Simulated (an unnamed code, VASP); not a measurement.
One calculation of MnRh, two programs

```xyz
2
Lattice="2.9532 0.0000 0.0000 0.0000 2.9532 0.0000 0.0000 0.0000 2.9532" Properties=species:S:1:pos:R:3 pbc="T T T"
Mn    0.0000    0.0000    0.0000
Rh    1.4766    1.4766    1.4766
```

Alike in both runs: functional LDA; k mesh 11 × 11 × 11; occupations fermi-dirac, width 0.05 eV; collinear spin.

The unnamed code relaxed the structure, and its values are those at the end. VASP's run is a single point on that final structure, the one shown.

|  | VASP | unnamed code |
| --- | --- | --- |
| version | VASP 6.6.1 | unnamed code |
| potentials or method | VASP PAW LDA potentials, release 64 (Mn_pv, Rh_pv), cutoff 520 eV | all-electron LAPW, scalar-relativistic |

The unnamed code gave:

| Quantity | Value |
| --- | --- |
| pressure (GPa) | 0.0 |
| net moment per atom (μB) | 1.97 |
| size of the moment on the site where the two differ most (μB) | 3.23 |

Question: Estimate VASP's values.

Answer: Pressure (GPa): 0.0; net moment per atom (μB): 1.96; size of the moment on the site where the two differ most (μB): 3.19.

LDA's correlation is that of Perdew and Zunger in VASP and of Perdew and Wang (1992) in the unnamed code. Site moments also hang on the region over which each program counts them. The unnamed code ran all-electron here, and VASP with PAW potentials.

Time and hardware:

- unnamed code: 134 s of wall time on 1 thread of an Arm Neoverse V1, started by `dft run input.yaml --threads 1 --pin off --max-ram 3072MiB --backend cpu --events-out ev --progress --plain --runs-dir out`.

Each run was timed once on a host shared with other jobs, which can slow it. The unnamed code's time covers its whole relaxation, of 5 steps. The unnamed code was a development build.
